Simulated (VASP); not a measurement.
# MgO (Fm-3m) in VASP: further runs

Aim: see how the results for MgO move with the level of theory and the settings. Levels: LDA, PBE. Tasks: elastic constants.

Everything below comes from runs of VASP 6.6.1. Logs are shortened: lines on timing, memory, paths and dates and some standing lists are left out, and cuts for length are marked.

## (1) The cell of the first run

It takes space group Fm-3m (No. 225, cubic). The conventional cell has a = 4.194 Å, b = 4.194 Å, c = 4.194 Å, α = 90.00°, β = 90.00°, γ = 90.00°. Mg (site symmetry m-3m) has 6 O at 2.10 Å within 2.8 Å. Within 2.8 Å of O (site symmetry m-3m) lie 6 Mg at 2.10 Å.

## (2) Elastic constants, LDA

File INCAR:

```
SYSTEM = MgO
PREC = Accurate
ENCUT = 600
EDIFF = 1E-8
ISMEAR = 0
SIGMA = 0.01
LREAL = .False.
LASPH = .True.
NELM = 80
ALGO = Normal
ISIF = 3
LWAVE = .False.
LCHARG = .True.
GGA = CA
IBRION = 6
NFREE = 2
POTIM = 0.015
NSW = 1
```

File KPOINTS:

```
Automatic mesh
0
Gamma
  8 8 8
  0 0 0
```

File POSCAR:

```
MgO
1.0
    0.0000000000      2.0970013927      2.0970013927
    2.0970013927      0.0000000000      2.0970013927
    2.0970013927      2.0970013927      0.0000000000
Mg O
1 1
Direct
    0.0000000000      0.0000000000      0.0000000000
    0.5000000000      0.5000000000      0.5000000000
```

Potentials or basis: VASP PAW LDA potentials, release 64 (Mg, O).

Started as:

```bash
$ cat potpaw_LDA.64/Mg/POTCAR potpaw_LDA.64/O/POTCAR > POTCAR
$ mpirun -np 1 vasp_std > vasp.out
```

OUTCAR:

```text
SYSTEM = MgO
   PREC = Accurate
   ENCUT = 600
   EDIFF = 1E-8
   ISMEAR = 0
   LREAL = .False.
   LASPH = .True.
   NELM = 80
   ISIF = 3
   GGA = CA
   IBRION = 6
   NFREE = 2
   POTIM = 0.015
   NSW = 1

 ion  position               nearest neighbor table
   1  0.000  0.000  0.000-   2 2.10   2 2.10   2 2.10   2 2.10   2 2.10   2 2.10
   2  0.500  0.500  0.500-   1 2.10   1 2.10   1 2.10   1 2.10   1 2.10   1 2.10

  LATTYP: Found a face centered cubic cell.
 ALAT       =     4.1940027854

  Lattice vectors:

 A1 = (   0.0000000000,   2.0970013927,   2.0970013927)
 A2 = (   2.0970013927,   0.0000000000,   2.0970013927)
 A3 = (   2.0970013927,   2.0970013927,   0.0000000000)

Analysis of symmetry for initial positions (statically):
=====================================================================
 Subroutine PRICEL returns:
 Original cell was already a primitive cell.

 Routine SETGRP: Setting up the symmetry group for a
 face centered cubic supercell.

 Subroutine GETGRP returns: Found 48 space group operations
 (whereof 48 operations were pure point group operations)
 out of a pool of 48 trial point group operations.

The static configuration has the point symmetry O_h .

Analysis of symmetry for dynamics (positions and initial velocities):
=====================================================================
 Subroutine PRICEL returns:
 Original cell was already a primitive cell.

 Routine SETGRP: Setting up the symmetry group for a
 face centered cubic supercell.

 Subroutine GETGRP returns: Found 48 space group operations
 (whereof 48 operations were pure point group operations)
 out of a pool of 48 trial point group operations.

The dynamic configuration has the point symmetry O_h .

 Subroutine INISYM returns: Found 48 space group operations
 (whereof 48 operations are pure point group operations),
 and found     1 'primitive' translations

----------------------------------------------------------------------------------------

                                     Primitive cell

  volume of cell :      18.4428

  direct lattice vectors                    reciprocal lattice vectors
     0.000000000  2.097001393  2.097001393    -0.238435702  0.238435702  0.238435702
     2.097001393  0.000000000  2.097001393     0.238435702 -0.238435702  0.238435702
     2.097001393  2.097001393  0.000000000     0.238435702  0.238435702 -0.238435702

  length of vectors
     2.965607810  2.965607810  2.965607810     0.412982751  0.412982751  0.412982751

  position of ions in fractional coordinates (direct lattice)
     0.000000000  0.000000000  0.000000000
     0.500000000  0.500000000  0.500000000

  ion indices of the primitive-cell ions
   primitive index   ion index
                 1           1
                 2           2

----------------------------------------------------------------------------------------

 KPOINTS: Automatic mesh

Automatic generation of k-mesh.
 Grid dimensions read from file:
 generate k-points for:    8    8    8

 Generating k-lattice:

  Cartesian coordinates                     Fractional coordinates (reciprocal lattice)
    -0.029804463  0.029804463  0.029804463     0.125000000  0.000000000  0.000000000
[... 108 lines left out ...]
  energy without entropy =      -13.43782620  energy(sigma->0) =      -13.43782620

------------------------ aborting loop because EDIFF is reached ----------------------------------------

  FORCE on cell =-STRESS in cart. coord.  units (eV):
  Direction    XX          YY          ZZ          XY          YZ          ZX
  --------------------------------------------------------------------------------------
  -------------------------------------------------------------------------------------
  Total       -0.6942173     -0.6942173     -0.6942173      0.0000000      0.0000000     -0.0000000
  in kB      -60.3086892    -60.3086892    -60.3086892      0.0000000      0.0000000     -0.0000000
  external PRESSURE =     -60.3086892 kB  Pullay stress =       0.0000000 kB
[... 89 lines left out ...]
  FREE ENERGIE OF THE ION-ELECTRON SYSTEM (eV)
  ---------------------------------------------------
  free  energy   TOTEN  =       -13.4442769492 eV

  energy  without entropy=      -13.4442769492  energy(sigma->0) =      -13.44427695

[... ionic steps 4 to 14 ...]

--------------------------------------- Ionic step       15  -------------------------------------------

 number of electron       8.0000004 magnetization

------------------------ aborting loop because EDIFF is reached ----------------------------------------
[... 67 lines left out ...]
--------------------------------------- Ionic step       17  -------------------------------------------

 number of electron       8.0000002 magnetization

 Free energy of the ion-electron system (eV)
  ---------------------------------------------------
  ext. energy  EPLUGINS =         0.00000000
  ---------------------------------------------------
  free energy    TOTEN  =       -13.43721509 eV

  energy without entropy =      -13.43721509  energy(sigma->0) =      -13.43721509

 E-fermi :   3.0991     XC(G=0): -11.6539

 val. band max:        2.9766274830   @ k =   0.0000   0.0000   0.0000
 cond. band min:       7.7609313058   @ k =   0.0000   0.0000   0.0000
 fundamental gap:      4.7843038228
 Fermi energy:         3.0991128976

 k-point     1 :       0.0000    0.0000    0.0000
  band No.  band energies     occupation
      1     -14.0925      2.00000
      2       2.9763      2.00000
      3       2.9766      2.00000
      4       2.9766      2.00000
      5       7.7609      0.00000
      6      18.5749      0.00000
      7      18.5754      0.00000
      8      18.5754      0.00000
[... 243 lines left out ...]
 k-point    24 :      -0.3750    0.2500    0.1250
  band No.  band energies     occupation
      1     -12.5454      2.00000
      2      -1.1481      2.00000
      3       0.9755      2.00000
      4       1.9530      2.00000
      5      12.5680      0.00000
      6      15.0944      0.00000
      7      16.3103      0.00000
      8      19.7198      0.00000

 [... further k-points ...]

------------------------ aborting loop because EDIFF is reached ----------------------------------------

  FORCE on cell =-STRESS in cart. coord.  units (eV):
  Direction    XX          YY          ZZ          XY          YZ          ZX
  --------------------------------------------------------------------------------------
  -------------------------------------------------------------------------------------
  Total       -0.6852681     -0.6947441     -0.6947441      0.0000000      0.0000000      0.0000000
  in kB      -59.5312418    -60.3544534    -60.3544534      0.0000000      0.0000000      0.0000000
  external PRESSURE =     -60.0800495 kB  Pullay stress =       0.0000000 kB
[... 17 lines left out ...]
  FREE ENERGIE OF THE ION-ELECTRON SYSTEM (eV)
  ---------------------------------------------------
  free  energy   TOTEN  =       -13.4372150931 eV

  energy  without entropy=      -13.4372150931  energy(sigma->0) =      -13.43721509

 INTERNAL STRAIN TENSORS FROM STRAINED CELLS
 ============================================

 INTERNAL STRAIN TENSOR FOR ION    1 for displacements in x,y,z  (eV/Angst):
          X           Y           Z          XY          YZ          ZX
  --------------------------------------------------------------------------------
  x     0.00000    -0.00000    -0.00000     0.00000    -0.00000     0.00000
  y     0.00000     0.00000    -0.00000    -0.00000    -0.00000     0.00000
  z    -0.00000    -0.00000     0.00000    -0.00000     0.00000     0.00000

 INTERNAL STRAIN TENSORS FROM DISPLACED ATOMS
 ============================================

 INTERNAL STRAIN TENSOR FOR ION    1 for displacements in x,y,z  (eV/Angst):
          X           Y           Z          XY          YZ          ZX
  --------------------------------------------------------------------------------
  x     0.00000     0.00000     0.00000     0.00000     0.00000     0.00000
  y     0.00000     0.00000     0.00000     0.00000     0.00000     0.00000
  z     0.00000     0.00000     0.00000     0.00000     0.00000     0.00000

 INTERNAL STRAIN TENSOR FOR ION    2 for displacements in x,y,z  (eV/Angst):
          X           Y           Z          XY          YZ          ZX
  --------------------------------------------------------------------------------
  x     0.00000     0.00000     0.00000     0.00000     0.00000     0.00000
  y     0.00000     0.00000     0.00000     0.00000     0.00000     0.00000
  z     0.00000     0.00000     0.00000     0.00000     0.00000     0.00000

 Eigenvectors and eigenvalues of the dynamical matrix
 ----------------------------------------------------

   1 f  =   11.712693 THz    73.593019 2PiTHz  390.693374 cm-1    48.439783 meV
             X         Y         Z           dx          dy          dz
      0.000000  0.000000  0.000000     0.000000    0.629815    0.000000
      2.097001  2.097001  2.097001     0.000000   -0.776745    0.000000
[... 21 lines left out ...]
   6 f/i=    0.003665 THz     0.023026 2PiTHz    0.122243 cm-1     0.015156 meV
             X         Y         Z           dx          dy          dz
      0.000000  0.000000  0.000000     0.000000    0.000000    0.776745
      2.097001  2.097001  2.097001     0.000000    0.000000    0.629815

--------------------------------------------------------------------------------------------------------

 ELASTIC MODULI CONTR FROM IONIC RELAXATION (kBar)
 Direction    XX          YY          ZZ          XY          YZ          ZX
 --------------------------------------------------------------------------------
 XX           0.0000      0.0000      0.0000      0.0000      0.0000      0.0000
 YY           0.0000      0.0000      0.0000      0.0000      0.0000      0.0000
 ZZ           0.0000      0.0000      0.0000      0.0000      0.0000      0.0000
 XY           0.0000      0.0000      0.0000      0.0000      0.0000      0.0000
 YZ           0.0000      0.0000      0.0000      0.0000      0.0000      0.0000
 ZX           0.0000      0.0000      0.0000      0.0000      0.0000      0.0000
 --------------------------------------------------------------------------------

 TOTAL ELASTIC MODULI (kBar)
 Direction    XX          YY          ZZ          XY          YZ          ZX
 --------------------------------------------------------------------------------
 XX        2934.6909    930.7548    930.7548      0.0000      0.0000     -0.0000
 YY         930.7548   2934.6909    930.7548      0.0000     -0.0000     -0.0000
 ZZ         930.7548    930.7548   2934.6909      0.0000      0.0000      0.0000
 XY           0.0000      0.0000      0.0000   1505.7669      0.0000      0.0000
 YZ           0.0000     -0.0000      0.0000      0.0000   1505.7669      0.0000
 ZX          -0.0000     -0.0000      0.0000      0.0000      0.0000   1505.7669
 --------------------------------------------------------------------------------
```

Wall time 2 min (1 thread of Intel Xeon Platinum 8488C (Sapphire Rapids), shared host); peak memory 0.17 GiB.

What came out:

```
Elastic constants C11, C12, C44                         : 287, 87, 151 GPa
Voigt bulk modulus                                      : 154 GPa
Highest phonon frequency at Γ, LO-TO splitting left out : 391 cm⁻¹
```

Phonon frequencies in cm⁻¹ (negative: imaginary):
```csv
q point,frequencies
"(0.000, 0.000, 0.000)",0 0 0 391 391 391
```

Elastic tensor in Voigt notation (GPa, in the Cartesian axes of the cell as first typed):
```
287  87  87   0   0   0
 87 287  87   0   0   0
 87  87 287   0   0   0
  0   0   0 151   0   0
  0   0   0   0 151   0
  0   0   0   0   0 151
```

Clamped-ion elastic tensor (GPa):
```
287  87  87   0   0   0
 87 287  87   0   0   0
 87  87 287   0   0   0
  0   0   0 151   0   0
  0   0   0   0 151   0
  0   0   0   0   0 151
```

Note on the elastic constants: the cell is under a tension of 6.0 GPa (a pressure of −6.0 GPa), the mean of the first three numbers on the first "in kB" line of OUTCAR. By convention, VASP's IBRION = 6 tables give the curvature of the energy in logarithmic strain, while the moduli and stability follow from the slopes of stress against strain. In a stressed cell the two differ by the pressure in the nine constants of the upper-left block (C11, C12, …, C33). So 6.0 GPa was taken from those nine, and the others, such as C44, are unchanged. That makes C11 287 GPa in place of 293, and the Voigt bulk modulus 154 GPa in place of 160. The table in the OUTCAR excerpt is as VASP printed it.

Caveat: the cell is under stress, which shifts elastic constants.

## (3) Elastic constants, PBE

File INCAR:

```
PREC = Accurate ; ENCUT = 600
EDIFF = 1E-8 ; ISMEAR = 0
SIGMA = 0.01 ; LREAL = F
LASPH = T ; NELM = 60
ALGO = Normal ; ISIF = 3
LWAVE = F ; LCHARG = F
GGA = PE ; IBRION = 6
NFREE = 2 ; POTIM = 0.015
NSW = 1
```

File KPOINTS:

```
Automatic mesh
0
Gamma
  8 8 8
```

POSCAR is that of step 2.

Potentials or basis: VASP PAW PBE potentials, release 64 (Mg, O).

Started as:

```bash
$ cat potpaw_PBE.64/Mg/POTCAR potpaw_PBE.64/O/POTCAR > POTCAR
$ mpirun -np 1 vasp_std > vasp.out
```

OUTCAR:

```text
PREC = Accurate
   ENCUT = 600
   EDIFF = 1E-8
   ISMEAR = 0
   LREAL = F
   LASPH = T
   NELM = 60
   ISIF = 3
   GGA = PE
   IBRION = 6
   NFREE = 2
   POTIM = 0.015
   NSW = 1

 ion  position               nearest neighbor table
   1  0.000  0.000  0.000-   2 2.10   2 2.10   2 2.10   2 2.10   2 2.10   2 2.10
   2  0.500  0.500  0.500-   1 2.10   1 2.10   1 2.10   1 2.10   1 2.10   1 2.10

[... 713 lines left out ...]
      0.000000  0.000000  0.000000     0.053942    0.627582    0.000000
      2.097001  2.097001  2.097001    -0.066512   -0.773826    0.000000
[... 21 lines left out ...]
   6 f/i=    0.002546 THz     0.015996 2PiTHz    0.084921 cm-1     0.010529 meV
             X         Y         Z           dx          dy          dz
      0.000000  0.000000  0.000000     0.260212   -0.731793    0.000000
      2.097001  2.097001  2.097001     0.211035   -0.593493    0.000000

--------------------------------------------------------------------------------------------------------

 ELASTIC MODULI CONTR FROM IONIC RELAXATION (kBar)
 Direction    XX          YY          ZZ          XY          YZ          ZX
 --------------------------------------------------------------------------------
 XX           0.0000      0.0000      0.0000      0.0000      0.0000      0.0000
 YY           0.0000      0.0000      0.0000      0.0000      0.0000      0.0000
 ZZ           0.0000      0.0000      0.0000      0.0000      0.0000      0.0000
 XY           0.0000      0.0000      0.0000      0.0000      0.0000      0.0000
 YZ           0.0000      0.0000      0.0000      0.0000      0.0000      0.0000
 ZX           0.0000      0.0000      0.0000      0.0000      0.0000      0.0000
 --------------------------------------------------------------------------------

 TOTAL ELASTIC MODULI (kBar)
 Direction    XX          YY          ZZ          XY          YZ          ZX
 --------------------------------------------------------------------------------
 XX        3222.6506    940.3668    940.3668      0.0000      0.0000     -0.0000
 YY         940.3668   3222.6506    940.3668     -0.0000     -0.0000     -0.0000
 ZZ         940.3668    940.3668   3222.6506      0.0000      0.0000      0.0000
 XY           0.0000     -0.0000      0.0000   1491.5592     -0.0000      0.0000
 YZ           0.0000     -0.0000      0.0000     -0.0000   1491.5592      0.0000
 ZX          -0.0000     -0.0000      0.0000      0.0000      0.0000   1491.5592
 --------------------------------------------------------------------------------
```

OSZICAR:

```text
N       E                     dE             d eps       ncg     rms          rms(c)
DAV:   1     0.237650724393E+02    0.23765E+02   -0.54931E+03   520   0.103E+03
DAV:   2    -0.128597735246E+02   -0.36625E+02   -0.32320E+02   576   0.157E+02
DAV:   3    -0.134608630554E+02   -0.60109E+00   -0.60109E+00   536   0.246E+01
[... 178 lines left out ...]
DAV:   4    -0.119004220394E+02    0.42291E-06   -0.25372E-04  1072   0.168E-01    0.226E-02
DAV:   5    -0.119004215941E+02    0.44528E-06   -0.14515E-05  1104   0.426E-02    0.133E-02
DAV:   6    -0.119004214414E+02    0.15273E-06   -0.31641E-06  1064   0.226E-02    0.115E-03
DAV:   7    -0.119004214266E+02    0.14792E-07   -0.30400E-07  1248   0.620E-03    0.850E-04
DAV:   8    -0.119004214281E+02   -0.15132E-08   -0.18333E-08   824   0.151E-03
  17 F= -.11900421E+02 E0= -.11900421E+02  d E =-.124096E-15
```

stdout:

```text
POSCAR found type information on POSCAR MgO
 POSCAR found :  2 types and       2 ions
 scaLAPACK will be used
 LDA part: xc-table for (Slater+PW92), standard interpolation
 POSCAR, INCAR and KPOINTS ok, starting setup
 FFT: planning ... GRIDC
 FFT: planning ... GRID_SOFT
 FFT: planning ... GRID
 WAVECAR not read
 entering main loop
 Found     2 degrees of freedom:
 Adding 6 more for cell shape distortion
 Finite differences POTIM= 0.01500 DOF=   8
 bond charge predicted
 Finite differences progress:
 bond charge predicted
 Finite differences progress:
 bond charge predicted
 Finite differences progress:
 bond charge predicted
 Finite differences progress:
 bond charge predicted
 Finite differences progress:
 bond charge predicted
 Finite differences progress:
 bond charge predicted
 Finite differences progress:
 bond charge predicted
 Finite differences progress:
 bond charge predicted
 Finite differences progress:
 bond charge predicted
 Finite differences progress:
 bond charge predicted
 Finite differences progress:
 bond charge predicted
 Finite differences progress:
 bond charge predicted
 Finite differences progress:
 bond charge predicted
 Finite differences progress:
 bond charge predicted
 Finite differences progress:
 bond charge predicted
 Finite differences progress:
```

It took 2.2 min on 1 thread of Intel Xeon Platinum 8488C (Sapphire Rapids), shared host; peak memory 0.19 GiB.

What came out:

* Elastic constants C11, C12, C44: 328, 100, 149 GPa
* Voigt bulk modulus: 176 GPa
* Highest phonon frequency at Γ, LO-TO splitting left out: 408 cm⁻¹

Phonon frequencies in cm⁻¹ (negative: imaginary):
```
              q point        frequencies
(0.000, 0.000, 0.000)  0 0 0 408 408 408
```

Elastic tensor in Voigt notation (GPa, in the Cartesian axes of the cell as first typed):
```
328 100 100   0   0   0
100 328 100   0   0   0
100 100 328   0   0   0
  0   0   0 149   0   0
  0   0   0   0 149   0
  0   0   0   0   0 149
```

Clamped-ion elastic tensor (GPa):
```
328 100 100   0   0   0
100 328 100   0   0   0
100 100 328   0   0   0
  0   0   0 149   0   0
  0   0   0   0 149   0
  0   0   0   0   0 149
```

Note on the elastic constants: here the cell is under a pressure of 5.9 GPa, so 5.9 GPa was added to the nine constants of the upper-left block (C11, C12, …, C33). That makes C11 328 GPa in place of 322, and the Voigt bulk modulus 176 GPa in place of 170. The table in the OUTCAR excerpt is as VASP printed it.

Caveat: the cell is under stress, which shifts elastic constants.
